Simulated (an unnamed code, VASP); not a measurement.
# Al36H: VASP beside the unnamed code

```
CELL_PARAMETERS angstrom
0.00000 6.05839 6.05839
6.05839 0.00000 6.05839
8.07786 8.07786 0.00000
ATOMIC_POSITIONS crystal
Al 0.00114 0.00074 0.00089
Al 0.00499 0.00477 0.24818
Al 0.00311 0.00288 0.49551
Al 0.00183 0.00136 0.74788
Al 0.00071 0.32502 0.00680
Al 0.00108 0.33210 0.24988
Al 0.99524 0.33407 0.49840
Al 0.00371 0.32803 0.74850
Al 0.00251 0.66631 0.00171
Al 0.00135 0.67127 0.24755
Al 0.00356 0.67255 0.49487
Al 0.00443 0.66980 0.74536
Al 0.32556 0.00043 0.00665
Al 0.33243 0.00064 0.25001
Al 0.33437 0.99466 0.49852
Al 0.32853 0.00325 0.74845
Al 0.33588 0.33552 0.00163
Al 0.33322 0.33264 0.24576
Al 0.32279 0.32212 0.49449
Al 0.32328 0.32311 0.77325
Al 0.32747 0.67285 0.99969
Al 0.33364 0.66626 0.25076
Al 0.33740 0.67429 0.49603
Al 0.33551 0.67204 0.74557
Al 0.66667 0.00223 0.00172
Al 0.67151 0.00096 0.24775
Al 0.67321 0.00327 0.49473
Al 0.67018 0.00415 0.74516
Al 0.67330 0.32698 0.99974
Al 0.66666 0.33327 0.25086
Al 0.67497 0.33701 0.49590
Al 0.67227 0.33543 0.74544
Al 0.66937 0.66897 0.99665
Al 0.66456 0.66405 0.25317
Al 0.67125 0.67067 0.49680
Al 0.67052 0.67030 0.74698
H 0.38226 0.38218 0.58974
```

Alike in both runs: task single point; functional PBE; k mesh 2 × 2 × 2; occupations methfessel-paxton of order 1, width 0.1 eV; no spin polarisation.

|  | VASP | unnamed code |
| --- | --- | --- |
| version | VASP 6.6.1 | unnamed code |
| potentials or method | VASP PAW PBE potentials, release 64 (Al, H) | plane-wave PAW DFT |
| plane-wave cutoff (eV) | 400 | 420 |
| valence electrons in the cell | 109 | 109 |

|  | VASP | unnamed code | unnamed code less VASP |
| --- | --- | --- | --- |
| rms of the force components (eV/Å) | 0.140 | 0.140 | -0.0001 |

Atom by atom the forces differ by 0.001 eV/Å (rms over components). With one functional, cell and mesh, what is left measures potentials, basis and numerics.

The k mesh is coarse, so the values compare programs but aren't converged.

Run times:

- unnamed code: 1.9 s of wall time on 1 NVIDIA H100 GPU, with 2 threads of an AMD EPYC 7R13 (Zen 3).

Each time is that of a single run on a shared host, so it is rough. A time includes anything else that the run computed. The unnamed code was a development build.
